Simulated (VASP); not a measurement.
**Pt: single point with PBEsol**

The system is Pt, a slab with vacuum.

```
CELL_PARAMETERS angstrom
2.77118 0.00000 0.00000
0.00000 2.77118 0.00000
0.00000 0.00000 25.79760
ATOMIC_POSITIONS crystal
Pt 0.25000 0.25000 0.31229
Pt 0.75000 0.75000 0.38629
Pt 0.25000 0.25000 0.46201
Pt 0.75000 0.75000 0.53799
Pt 0.25000 0.25000 0.61371
Pt 0.75000 0.75000 0.68771
```

```yaml
Program: VASP 6.6.1
Task: single point
Functional: PBEsol
Potentials_or_basis: VASP PAW PBE potentials, release 64 (Pt)
Cutoff: 520 eV
k_mesh: 15 × 15 × 1
Occupations: fermi-dirac, width 0.08 eV
Spin: no spin polarisation
Dipole_correction: no
Further_INCAR_settings: ALGO = Normal; EDIFF = 1e-07; NBANDS = 39
```

| Item | Value |
| --- | --- |
| Largest force | 0.014 eV/Å |
| Band gap on the k mesh | zero (bands 30 and 31 overlap by 1.34 eV) |

Forces in eV/Å, atoms in the order of the input:
```
Pt   0.000  0.000  0.014
Pt   0.000  0.000  0.001
Pt   0.000  0.000  0.000
Pt   0.000  0.000  0.000
Pt   0.000  0.000 -0.001
Pt   0.000  0.000 -0.014
```

Levels at points of the mesh, in eV from the Fermi level:
```csv
k point,band 27,band 28,band 29,band 30,band 31,band 32,band 33,band 34
"(0.00, 0.00, 0.00)",-1.12,-0.87,-0.40,-0.18,-0.18,0.04,0.11,0.35
```

Wall time 6 min on 1 thread of Intel(R) Xeon(R) 6975P-C (Granite Rapids), with other jobs on the host, peak memory 0.42 GiB.

Caveat: there is no dipole correction, which matters where the two faces differ; the PAW data sets were made with another functional, which shifts forces and pressure a little; spin-orbit coupling is left out, which moves the levels of the heavy elements.
